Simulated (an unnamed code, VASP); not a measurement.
**Two plane-wave programs on Al3SiPd2**

Contents of INCAR:

```
SYSTEM = Al3SiPd2
PREC = Accurate ; ENCUT = 600
EDIFF = 1E-7 ; ISMEAR = 0
SIGMA = 0.1 ; LREAL = .False.
LASPH = .True. ; NELM = 80
ALGO = Fast ; ISIF = 3
LWAVE = .False. ; LCHARG = .False.
GGA = PE ; IBRION = 2
NSW = 90 ; EDIFFG = -0.04
```

The input KPOINTS:

```
Automatic mesh
0
Gamma
  4 4 4
  0 0 0
```

POSCAR

```
Al3SiPd2
1.0
    4.4766117000      0.0000000000      0.0000000000
    0.0000000000      4.4766117000      0.0000000000
    0.0000000000      0.0000000000      4.4352400800
Al Si Pd
3 1 2
Direct
    0.0000000000      0.5000000000      0.5000000000
    0.5000000000      0.0000000000      0.5000000000
    0.0000000000      0.0000000000      0.0000000000
    0.0000000000      0.0000000000      0.5000000000
    0.5000000000      0.5000000000      0.5000000000
    0.5000000000      0.5000000000      0.0000000000
```

Input for the unnamed code:

```yaml
crystal:
  lattice:
    - [4.4766117, 0.0, 0.0]
    - [0.0, 4.4766117, 0.0]
    - [0.0, 0.0, 4.43524008]
  atoms:
    - { symbol: Al, position: [0.0, 0.5, 0.5] }
    - { symbol: Al, position: [0.5, 0.0, 0.5] }
    - { symbol: Al, position: [0.0, 0.0, 0.0] }
    - { symbol: Si, position: [0.0, 0.0, 0.5] }
    - { symbol: Pd, position: [0.5, 0.5, 0.5] }
    - { symbol: Pd, position: [0.5, 0.5, 0.0] }
basis:
  ecutwfc: 420
kpoints:
  mp_grid: { grid: [4, 4, 4] }
hamiltonian:
  xc: pbe
scf:
  occupations: { method: gaussian, width: 0.1 }
  lower_state_search: "off"
output:
  forces: true
  stress: true
  eigenvalues: true
relax:
  adjacent_minimum: "off"
  f_tol: 0.04
  max_steps: 70
  cell: { stress_tol: 0.4 }
```

Alike in both runs: task relaxation of cell and atoms; functional PBE; k mesh 4 × 4 × 4; occupations gaussian, width 0.1 eV; no spin polarisation.

```csv
,VASP,unnamed code
version,VASP 6.6.1,unnamed code
potentials or method,"VASP PAW PBE potentials, release 64 (Al, Si, Pd), cutoff 600 eV","scalar-relativistic, plane waves, PAW"
valence electrons in the cell,33,49
```

VASP gave:

* gap on the k mesh at the Fermi level, each at its own relaxed structure (eV): none
* relaxed volume (Å³/atom): 20.71
* relaxed cell length with the largest relative difference (Å): 5.225

**Question.** Which values does the unnamed code return?

**Answer.** gap on the k mesh at the Fermi level, each at its own relaxed structure (eV): none; relaxed volume (Å³/atom): 20.69; relaxed cell length with the largest relative difference (Å): 5.231.

A gap of «none» marks a metal or a gap that the smearing closes. VASP's potentials hold 33 valence electrons a cell and the unnamed code's 49, so a difference there can come from the potentials and not from the codes.

Noted on VASP's run: the volume moved by over 15 %.

Run times:

- unnamed code: 29 s of wall time on 1 thread of an Intel Xeon Platinum 8259CL (Skylake/Cascade Lake), started by `dft run input.yaml --threads 1 --pin off --max-ram 2560MiB --backend cpu --events-out ev --progress --plain --runs-dir out`.

Each time is that of a single run on a shared host, so it is rough. The unnamed code's time covers its whole relaxation, of 8 steps. The unnamed code was a development build.
